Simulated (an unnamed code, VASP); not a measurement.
## AlN in VASP and in the unnamed code

```
Al N
1.0
     3.25000    0.00000    0.00000
    -1.62500    2.81458    0.00000
     0.00000    0.00000    4.82611
Al N
2 2
Direct
  0.33333 0.66667 0.99171
  0.66667 0.33333 0.49171
  0.33333 0.66667 0.38829
  0.66667 0.33333 0.88829
```

Alike in both runs: task single point; functional PBE; k mesh 6 × 6 × 4; no spin polarisation.

|  | VASP | unnamed code |
| --- | --- | --- |
| version | VASP 6.6.1 | unnamed code |
| potentials or method | VASP PAW PBE potentials, release 64 (Al, N) | scalar-relativistic, plane waves, PAW |
| plane-wave cutoff (eV) | 600 | 420 |
| occupations | gaussian, width 0.01 eV | fixed |
| valence electrons in the cell | 16 | 16 |

The unnamed code gave:

```
gap on the k mesh at the Fermi level (eV) : 3.31
least direct gap on the mesh (eV)         : 3.31
```

What did VASP give for the same quantities?

gap on the k mesh at the Fermi level (eV): 3.32; least direct gap on the mesh (eV): 3.32.

How long it took:

- unnamed code: 0.41 s of wall time on 4 threads of an Arm Neoverse V1, started by `dft run input.yaml --threads 4 --pin off --max-ram 11264MiB --backend cpu --events-out ev --progress --plain --runs-dir out`.

Each run was timed once on a host shared with other jobs, which can slow it. A run may also have computed things that aren't shown. The unnamed code was a development build. These times show the scale of the cost.
